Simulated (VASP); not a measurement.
# Ru (Fd-3m) in VASP: relaxation of cell and atoms with r2SCAN

Aim: the relaxation of cell and atoms of Ru with r2SCAN.

Program: VASP 6.6.1. These are calculated values, not measurements. Logs are shortened: lines on timing, memory, paths and dates and some standing lists are left out, and cuts for length are marked.

## 1. The cell of the first run

It takes space group Fd-3m (No. 227, cubic). The conventional cell has a = 5.417 Å, b = 5.417 Å, c = 5.417 Å, α = 90.00°, β = 90.00°, γ = 90.00°. Within 3.1 Å of Ru (site symmetry -43m) lie 4 Ru at 2.35 Å.

This isn't the form of Ru at room conditions, which is hcp.

## 2. Relaxation of cell and atoms, r2SCAN

File POSCAR:

```
Ru
1.0
    0.0000000000      2.7087264672      2.7087264672
    2.7087264672      0.0000000000      2.7087264672
    2.7087264672      2.7087264672      0.0000000000
Ru
2
Direct
    0.0000000000      0.0000000000      0.0000000000
    0.2500000000      0.2500000000      0.2500000000
```

File INCAR.step1:

```
SYSTEM = Ru
ALGO = Normal
EDIFF = 1E-5
EDIFFG = -0.005
ENCUT = 550
GGA = PE
GGA_COMPAT = .False.
IBRION = 2
ISIF = 3
ISMEAR = 0
LASPH = .True.
LCHARG = .False.
LREAL = .False.
LWAVE = .True.
NELM = 120
NELMIN = 4
NSW = 100
PREC = Accurate
SIGMA = 0.1
```

File INCAR.step2:

```
SYSTEM = Ru
ALGO = Normal
EDIFF = 1E-7
EDIFFG = -0.01
ENCUT = 550
GGA_COMPAT = .False.
IBRION = 2
ISIF = 3
ISMEAR = 0
ISTART = 1
LASPH = .True.
LCHARG = .False.
LMIXTAU = .True.
LREAL = .False.
LWAVE = .False.
METAGGA = R2SCAN
NELM = 120
NELMIN = 4
NSW = 100
PREC = Accurate
SIGMA = 0.1
```

File KPOINTS:

```
k-points
0
Gamma
  18 18 18
  0 0 0
```

Potentials or basis: VASP PAW PBE potentials, release 64 (Ru_pv).

The run is started by

```console
$ cat potpaw_PBE.64/Ru_pv/POTCAR > POTCAR
$ cp INCAR.step1 INCAR
$ mpirun -np 1 vasp_std > vasp.out
$ cp INCAR.step2 INCAR
$ mpirun -np 1 vasp_std > vasp.out
```

OUTCAR:

```text
SYSTEM = Ru
   EDIFF = 1E-7
   EDIFFG = -0.01
   ENCUT = 550
   IBRION = 2
   ISIF = 3
   ISMEAR = 0
   ISTART = 1
   LASPH = .True.
   LREAL = .False.
   METAGGA = R2SCAN
   NELM = 120
   NELMIN = 4
   NSW = 100
   PREC = Accurate

 ion  position               nearest neighbor table
   1  0.000  0.000  0.000-   2 2.35   2 2.35   2 2.35   2 2.35
   2  0.250  0.250  0.250-   1 2.35   1 2.35   1 2.35   1 2.35

  LATTYP: Found a face centered cubic cell.
 ALAT       =     5.4174529344

  Lattice vectors:

 A1 = (   0.0000000000,   2.7087264672,   2.7087264672)
 A2 = (   2.7087264672,   0.0000000000,   2.7087264672)
 A3 = (   2.7087264672,   2.7087264672,   0.0000000000)

Analysis of symmetry for initial positions (statically):
=====================================================================
 Subroutine PRICEL returns:
 Original cell was already a primitive cell.

 Routine SETGRP: Setting up the symmetry group for a
 face centered cubic supercell.

 Subroutine GETGRP returns: Found 48 space group operations
 (whereof 24 operations were pure point group operations)
 out of a pool of 48 trial point group operations.

The static configuration has the point symmetry T_d .
 The point group associated with its full space group is O_h .

Analysis of symmetry for dynamics (positions and initial velocities):
=====================================================================
 Subroutine PRICEL returns:
 Original cell was already a primitive cell.

 Routine SETGRP: Setting up the symmetry group for a
 face centered cubic supercell.

 Subroutine GETGRP returns: Found 48 space group operations
 (whereof 24 operations were pure point group operations)
 out of a pool of 48 trial point group operations.

The dynamic configuration has the point symmetry T_d .
 The point group associated with its full space group is O_h .

 Subroutine INISYM returns: Found 48 space group operations
 (whereof 24 operations are pure point group operations),
 and found     1 'primitive' translations

----------------------------------------------------------------------------------------

                                     Primitive cell

  volume of cell :      39.7489

  direct lattice vectors                    reciprocal lattice vectors
     0.000000000  2.708726467  2.708726467    -0.184588590  0.184588590  0.184588590
     2.708726467  0.000000000  2.708726467     0.184588590 -0.184588590  0.184588590
     2.708726467  2.708726467  0.000000000     0.184588590  0.184588590 -0.184588590

  length of vectors
     3.830717707  3.830717707  3.830717707     0.319716817  0.319716817  0.319716817

  position of ions in fractional coordinates (direct lattice)
     0.000000000  0.000000000  0.000000000
     0.250000000  0.250000000  0.250000000

  ion indices of the primitive-cell ions
   primitive index   ion index
                 1           1
                 2           2

----------------------------------------------------------------------------------------

 KPOINTS: k-points

Automatic generation of k-mesh.
 Grid dimensions read from file:
 generate k-points for:   18   18   18

 Generating k-lattice:

  Cartesian coordinates                     Fractional coordinates (reciprocal lattice)
    -0.010254922  0.010254922  0.010254922     0.055555556  0.000000000  0.000000000
     0.010254922 -0.010254922  0.010254922     0.000000000  0.055555556  0.000000000
     0.010254922  0.010254922 -0.010254922     0.000000000  0.000000000  0.055555556

  Length of vectors
     0.017762045  0.017762045  0.017762045

  Shift w.r.t. Gamma in fractional coordinates (k-lattice)
     0.000000000  0.000000000  0.000000000

 Subroutine IBZKPT returns following result:
 ===========================================

 Found    195 irreducible k-points:

 Following reciprocal coordinates:
            Coordinates               Weight
  0.000000  0.000000  0.000000      1.000000
  0.055556  0.000000  0.000000      8.000000
  0.111111  0.000000  0.000000      8.000000
  0.166667  0.000000  0.000000      8.000000
  0.222222  0.000000  0.000000      8.000000
  0.277778  0.000000  0.000000      8.000000
[... 16 lines left out ...]
 -0.277778  0.055556  0.000000     24.000000
 -0.222222  0.055556  0.000000     24.000000
 [... further k-points ...]
   k-points           NKPTS =    195   k-points in BZ     NKDIM =    195   number of bands    NBANDS=     18
   number of dos      NEDOS =    301   number of ions     NIONS =      2
   total plane-waves  NPLWV =  27000
   dimension x,y,z NGX =    30 NGY =   30 NGZ =   30
   dimension x,y,z NGXF=    60 NGYF=   60 NGZF=   60
   ions per type =               2
   NGX,Y,Z   is equivalent  to a cutoff of  13.02, 13.02, 13.02 a.u.
   NGXF,Y,Z  is equivalent  to a cutoff of  26.04, 26.04, 26.04 a.u.
 SYSTEM =  Ru
   PREC   = accura    normal or accurate (medium, high low for compatibility)
   ISTART =      1    job   : 0-new  1-cont  2-samecut
   ICHARG =      0    charge: 1-file 2-atom 10-const
   ISPIN  =      1    spin polarized calculation?
   LNONCOLLINEAR =      F non collinear calculations
   LSORBIT =      F    spin-orbit coupling
   LASPH  =      T    aspherical Exc in radial PAW
   ENCUT  =  550.0 eV  40.42 Ry    6.36 a.u.   7.33  7.33  7.33*2*pi/ulx,y,z
   NELM   =    120;   NELMIN=  4; NELMDL=  0     # of ELM steps
   EDIFF  = 0.1E-06   stopping-criterion for ELM
   LREAL  =      F    real-space projection
   EDIFFG = -.1E-01   stopping-criterion for IOM
   NSW    =    100    number of steps for IOM
   IBRION =      2    ionic relax: 0-MD 1-quasi-New 2-CG
   NFREE  =      1    steps in history (QN), initial steepest desc. (CG)
   ISIF   =      3    stress and relaxation
   ISYM   =      2    0-nonsym 1-usesym 2-fastsym
   POTIM  = 0.5000    time-step for ionic-motion
   TEBEG  =    0.0;   TEEND  =   0.0 temperature during run
   PSTRESS=    0.0 pullay stress
   NELECT =      28.0000    total number of electrons
   NUPDOWN=      -1.0000    fix difference up-down
   EMIN   =  10.00;   EMAX   =-10.00  energy-range for DOS
   EFERMI =   0.00;   METHOD = LEGACY
   ISMEAR =     0;   SIGMA  =   0.10  broadening in eV -4-tet -1-fermi 0-gaus
   EFERMI_NEDOS =   21; number of points for ismear=-14 and -15
   IALGO  =     38    algorithm
   IMIX   =      4    mixing-type and parameters
     AMIX     =   0.40;   BMIX     =  1.00
     AMIX_MAG =   1.60;   BMIX_MAG =  1.00
  volume/ion in A,a.u.               =      19.87       134.12
  Fermi-wavevector in a.u.,A,eV,Ry     =   1.456640  2.752651 28.868860  2.121801
  Thomas-Fermi vector in A             =   2.573535
   LORBIT       =      0    0 simple, 1 ext, 2 COOP (PROOUT), +10 PAW based schemes
   METAGGA = R2SCAN    functional components
   LHFCALC =     F    Hartree Fock is set to
   AEXX    =    0.0000 exact exchange contribution
   IVDW    =     0    specifies the selected vdW correction
   LEPSILON=     F    determine dielectric tensor
   LRPA    =     F    only Hartree local field effects (RPA)
 conjugate gradient relaxation of ions
 non-spin polarized calculation
 Gauss-broadening in eV      SIGMA  =   0.10
  energy-cutoff  :      550.00
  volume of cell :       39.75
 maximum number of plane-waves:      1211
 NGX is ok and might be reduce to    30

--------------------------------------- Ionic step        1  -------------------------------------------

 number of electron      28.0000009 magnetization

 Free energy of the ion-electron system (eV)
  ---------------------------------------------------
  ext. energy  EPLUGINS =         0.00000000
  ---------------------------------------------------
  free energy    TOTEN  =       -48.54264254 eV

  energy without entropy =      -48.53322652  energy(sigma->0) =      -48.53793453

------------------------ aborting loop because EDIFF is reached ----------------------------------------

  FORCE on cell =-STRESS in cart. coord.  units (eV):
  Direction    XX          YY          ZZ          XY          YZ          ZX
  --------------------------------------------------------------------------------------
  -------------------------------------------------------------------------------------
  Total        0.0957755      0.0957755      0.0957755     -0.0000000     -0.0000000      0.0000000
  in kB        3.8604637      3.8604637      3.8604637     -0.0000000     -0.0000000      0.0000000
  external PRESSURE =       3.8604637 kB  Pullay stress =       0.0000000 kB

 VOLUME and BASIS-vectors are now :
 -----------------------------------------------------------------------------
  energy-cutoff  :      550.00
  volume of cell :       39.75
      direct lattice vectors                 reciprocal lattice vectors
     0.000000000  2.708726467  2.708726467    -0.184588590  0.184588590  0.184588590
     2.708726467  0.000000000  2.708726467     0.184588590 -0.184588590  0.184588590
     2.708726467  2.708726467  0.000000000     0.184588590  0.184588590 -0.184588590
[... 37 lines left out ...]
 POSITION                                       TOTAL-FORCE (eV/Angst)
 -----------------------------------------------------------------------------------
      5.42997      5.42997      5.42997        -0.000000     -0.000000     -0.000000
      1.35749      1.35749      1.35749         0.000000      0.000000      0.000000
 -----------------------------------------------------------------------------------
    total drift:                                0.000000     -0.000000      0.000000

  FREE ENERGIE OF THE ION-ELECTRON SYSTEM (eV)
  ---------------------------------------------------
  free  energy   TOTEN  =       -48.5422251329 eV

  energy  without entropy=      -48.5327416064  energy(sigma->0) =      -48.53748337

--------------------------------------- Ionic step        3  -------------------------------------------

 number of electron      28.0000009 magnetization

 Free energy of the ion-electron system (eV)
  ---------------------------------------------------
  ext. energy  EPLUGINS =         0.00000000
  ---------------------------------------------------
  free energy    TOTEN  =       -48.54274094 eV

  energy without entropy =      -48.53330455  energy(sigma->0) =      -48.53802274

 E-fermi :   7.1822     XC(G=0): -12.2238

 val. band max:        7.1669929279   @ k =   0.3333   0.2222   0.0556
 cond. band min:       7.1835982878   @ k =   0.4444   0.3333   0.1111
 fundamental gap:      0.0166053598
 Fermi energy:         7.1821939072

 k-point     1 :       0.0000    0.0000    0.0000
  band No.  band energies     occupation
      1     -37.4097      2.00000
      2     -37.4097      2.00000
      3     -37.4097      2.00000
      4     -36.4167      2.00000
      5     -36.4167      2.00000
      6     -36.4167      2.00000
[... 10 lines left out ...]
     17       9.1513      0.00000
     18      16.1991      0.00000
[... 463 lines left out ...]
 k-point    24 :      -0.2222    0.0556    0.0000
  band No.  band energies     occupation
      1     -37.4840      2.00000
      2     -37.4589      2.00000
      3     -37.3861      2.00000
      4     -36.4443      2.00000
      5     -36.3645      2.00000
      6     -36.3391      2.00000
[... 10 lines left out ...]
     17       9.2472      0.00000
     18      15.4186      0.00000

 [... further k-points ...]

------------------------ aborting loop because EDIFF is reached ----------------------------------------

  FORCE on cell =-STRESS in cart. coord.  units (eV):
  Direction    XX          YY          ZZ          XY          YZ          ZX
  --------------------------------------------------------------------------------------
  -------------------------------------------------------------------------------------
  Total        0.0020804      0.0020804      0.0020804      0.0000000      0.0000000      0.0000000
  in kB        0.0836804      0.0836804      0.0836804      0.0000000      0.0000000      0.0000000
  external PRESSURE =       0.0836804 kB  Pullay stress =       0.0000000 kB

 VOLUME and BASIS-vectors are now :
 -----------------------------------------------------------------------------
  energy-cutoff  :      550.00
  volume of cell :       39.83
      direct lattice vectors                 reciprocal lattice vectors
    -0.000000000  2.710617729  2.710617729    -0.184459798  0.184459798  0.184459798
     2.710617729 -0.000000000  2.710617729     0.184459798 -0.184459798  0.184459798
     2.710617729  2.710617729  0.000000000     0.184459798  0.184459798 -0.184459798

 POSITION                                       TOTAL-FORCE (eV/Angst)
 -----------------------------------------------------------------------------------
      0.00000      0.00000      0.00000        -0.000000     -0.000000     -0.000000
      1.35531      1.35531      1.35531         0.000000      0.000000      0.000000
 -----------------------------------------------------------------------------------
    total drift:                                0.000000     -0.000000      0.000000

  FREE ENERGIE OF THE ION-ELECTRON SYSTEM (eV)
  ---------------------------------------------------
  free  energy   TOTEN  =       -48.5427409433 eV

  energy  without entropy=      -48.5333045452  energy(sigma->0) =      -48.53802274

 reached required accuracy - stopping structural energy minimisation
```

Wall time 22 min (1 thread of Oxide Virtual Turin-like, shared host); peak memory 0.24 GiB.

What came out:

* Free energy: -48.5427 eV
* Relaxed volume: 19.92 Å³/atom
* Relaxed cell: a = 3.833 Å, b = 3.833 Å, c = 3.833 Å, α = 60.00°, β = 60.00°, γ = 60.00°
* Space group after relaxing (to 0.1 Å): Fd-3m (No. 227)
* Energy gained by relaxing: 0.0 meV/atom
* Ionic steps: 3
* Pressure after relaxing: 0.0 GPa
* Band gap on the k mesh: zero (bands 14 and 15 overlap by 0.93 eV)

Final structure:
```
CELL_PARAMETERS angstrom
0.00000 2.71062 2.71062
2.71062 0.00000 2.71062
2.71062 2.71062 0.00000
ATOMIC_POSITIONS crystal
Ru 0.00000 0.00000 0.00000
Ru 0.25000 0.25000 0.25000
```

Caveat: the PAW data sets were made with another functional, which shifts forces and pressure a little.
